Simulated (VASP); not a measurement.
A run of VASP 6.6.1 is set up as follows.

The input INCAR:

```
PREC = Accurate
ENCUT = 520
EDIFF = 1E-7
ISMEAR = -1
SIGMA = 0.01
LREAL = Auto
LASPH = T
NELM = 100
ALGO = Normal
ISIF = 2
LWAVE = F
LCHARG = F
GGA = PE
NBANDS = 126
NELECT = 192.0
LUSENCCL = F
```

The input KPOINTS:

```
Automatic mesh
0
Gamma
  2 3 2
```

The input POSCAR:

```
Si47Sb
1.0
   11.3844000000      0.0000000000      0.0000000000
   -3.7948000000      6.5727864046      0.0000000000
    0.0000000000      0.0000000000     12.7099000000
Sb Si
1 47
Direct
    0.0000000000      0.0000000000      0.4062000000
    0.0000000000      0.5000000000      0.4062000000
    0.3333333333      0.0000000000      0.4062000000
    0.3333333333      0.5000000000      0.4062000000
    0.6666666667      0.0000000000      0.4062000000
    0.6666666667      0.5000000000      0.4062000000
    0.0000000000      0.0000000000      0.9062000000
    0.0000000000      0.5000000000      0.9062000000
    0.3333333333      0.0000000000      0.9062000000
    0.3333333333      0.5000000000      0.9062000000
    0.6666666667      0.0000000000      0.9062000000
    0.6666666667      0.5000000000      0.9062000000
    0.0000000000      0.0000000000      0.0938000000
    0.0000000000      0.5000000000      0.0938000000
    0.3333333333      0.0000000000      0.0938000000
    0.3333333333      0.5000000000      0.0938000000
    0.6666666667      0.0000000000      0.0938000000
    0.6666666667      0.5000000000      0.0938000000
    0.0000000000      0.0000000000      0.5938000000
    0.0000000000      0.5000000000      0.5938000000
    0.3333333333      0.0000000000      0.5938000000
    0.3333333333      0.5000000000      0.5938000000
    0.6666666667      0.0000000000      0.5938000000
    0.6666666667      0.5000000000      0.5938000000
    0.1111111111      0.3333333334      0.3437000000
    0.1111111111      0.8333333334      0.3437000000
    0.4444444444      0.3333333334      0.3437000000
    0.4444444444      0.8333333334      0.3437000000
    0.7777777778      0.3333333334      0.3437000000
    0.7777777778      0.8333333334      0.3437000000
    0.2222222222      0.1666666666      0.8437000000
    0.2222222222      0.6666666666      0.8437000000
    0.5555555556      0.1666666666      0.8437000000
    0.5555555556      0.6666666666      0.8437000000
    0.8888888889      0.1666666666      0.8437000000
    0.8888888889      0.6666666666      0.8437000000
    0.1111111111      0.3333333334      0.1563000000
    0.1111111111      0.8333333334      0.1563000000
    0.4444444444      0.3333333334      0.1563000000
    0.4444444444      0.8333333334      0.1563000000
    0.7777777778      0.3333333334      0.1563000000
    0.7777777778      0.8333333334      0.1563000000
    0.2222222222      0.1666666666      0.6563000000
    0.2222222222      0.6666666666      0.6563000000
    0.5555555556      0.1666666666      0.6563000000
    0.5555555556      0.6666666666      0.6563000000
    0.8888888889      0.1666666666      0.6563000000
    0.8888888889      0.6666666666      0.6563000000
```

Potentials or basis: VASP PAW PBE potentials, release 64 (Sb, Si).

The run is started by

```console
$ cat potpaw_PBE.64/Sb/POTCAR potpaw_PBE.64/Si/POTCAR > POTCAR
$ mpirun -np 1 vasp_std > vasp.out
```

**Question.** Predict the largest force.

**Answer.** 3.455 eV/Å.

Forces in eV/Å, atoms in the order of the input:
```
Sb  -0.062 -0.020  0.984
Si  -0.203 -0.131  0.555
Si   0.091  0.147  0.507
Si   0.124 -0.024  0.478
Si  -0.025  0.110  0.523
Si   0.075 -0.079  0.502
Si   0.014  0.005  0.276
Si   0.058  0.036  0.238
Si  -0.016 -0.035  0.269
Si  -0.032  0.007  0.271
Si   0.002 -0.034  0.264
Si  -0.025  0.020  0.263
Si  -0.018 -0.007 -0.329
Si  -0.075 -0.046 -0.240
Si   0.036  0.049 -0.278
Si   0.054  0.003 -0.274
Si  -0.018  0.041 -0.284
Si   0.022 -0.039 -0.282
Si   0.026  0.009  2.555
Si   0.074  0.049 -0.304
Si  -0.013 -0.044 -0.318
Si  -0.038  0.014 -0.319
Si  -0.014 -0.051 -0.312
Si  -0.035  0.023 -0.310
Si   0.075  3.163 -1.387
Si   2.767 -1.520 -1.402
Si  -0.050  0.045 -0.290
Si  -0.073 -0.113 -0.334
Si  -0.019  0.006 -0.289
Si  -2.704 -1.578 -1.358
Si  -0.042 -0.025 -0.081
Si   0.003  0.000 -0.119
Si   0.003  0.002 -0.079
Si   0.004  0.000 -0.106
Si   0.041 -0.032 -0.064
Si  -0.006  0.050 -0.066
Si   0.011 -0.056  0.022
Si  -0.044  0.039  0.018
Si  -0.011 -0.002  0.118
Si  -0.007 -0.007  0.100
Si  -0.002  0.000  0.122
Si   0.049  0.029  0.032
Si   0.109  0.068  0.099
Si   0.013  0.000  0.159
Si   0.018  0.029  0.135
Si   0.016 -0.011  0.149
Si  -0.124  0.044  0.093
Si  -0.027 -0.134  0.092
```

Caveat: the cell carries a net charge on a neutralising background, which shifts energy and pressure.

Cost: the PBE single point behind this (48 atoms in its input) took 89 s of wall time on one NVIDIA H100 GPU, with one MPI rank of Intel Xeon 8481C. The host was shared with other jobs.
